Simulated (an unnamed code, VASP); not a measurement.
One calculation of Bi2Te3, two programs

```xyz
15
Lattice="4.4688 0.0000 0.0000 0.0000 10.1888 0.0000 0.0000 0.0000 25.4376" Properties=species:S:1:pos:R:3 pbc="T T T"
Bi    2.2344    4.0226    7.4886
Bi    0.0000    1.9567    7.8445
Bi    0.0000    2.6204   10.9022
Bi    2.2344    0.5878   11.7038
Bi    2.2344    1.4271   15.1456
Bi    0.0000    9.5590   15.9097
Te    2.2344    9.3557    9.1413
Te    0.0000    7.3089    9.6097
Te    2.2344    5.2564   10.2020
Te    0.0000    8.2971   13.2731
Te    2.2344    6.0229   13.6721
Te    0.0000    3.9726   13.9103
Te    2.2344    6.7350   16.6937
Te    0.0000    4.7905   17.3059
Te    2.2344    2.7197   17.7965
```

Alike in both runs: functional PBE; k mesh 8 × 4 × 1; occupations gaussian, width 0.1 eV; no spin polarisation.

The unnamed code relaxed the structure, and its values are those at the end. VASP's run is a single point on that final structure, the one shown.

|  | VASP | unnamed code |
| --- | --- | --- |
| version | VASP 6.6.1 | unnamed code |
| potentials or method | VASP PAW PBE potentials, release 64 (Bi_d, Te) | scalar-relativistic, plane waves, PAW |
| plane-wave cutoff (eV) | 520 | 420 |
| valence electrons in the cell | 144 | 234 |

```tsv
	VASP	unnamed code	unnamed code less VASP
gap on the k mesh at the Fermi level (eV)	0.15	0.16	+0.001
least direct gap on the mesh (eV)	0.19	0.19	+0.001
rms of the force components (eV/Å)	0.006	0.004	-0.0027
```

The functional is the same, so the differences come from potentials, cutoffs and numerics. VASP's potentials hold 144 valence electrons a cell and the unnamed code's 234, so a difference there can come from the potentials and not from the codes. The unnamed code's warnings: xc potential rough in thin density.

Spin-orbit coupling is off throughout.

Time and hardware:

|  | unnamed code | VASP |
| --- | --- | --- |
| wall time | 6.6 min | not given |
| run on | 8 threads | 4 cores (one MPI rank each) |
| processor | Arm Neoverse V2 | Intel Xeon Platinum 8259CL (Skylake/Cascade Lake) |
| launch command | `dft run input.yaml --threads 8 --pin off --max-ram 15360MiB --backend cpu --events-out ev --progress --plain --runs-dir out` | `mpirun -np 4 vasp_std > vasp.out` |

Each run was timed once on a shared host, so it is rough. The unnamed code's time covers its whole relaxation, of 10 steps. The unnamed code was a development build. These times show the scale of the cost.
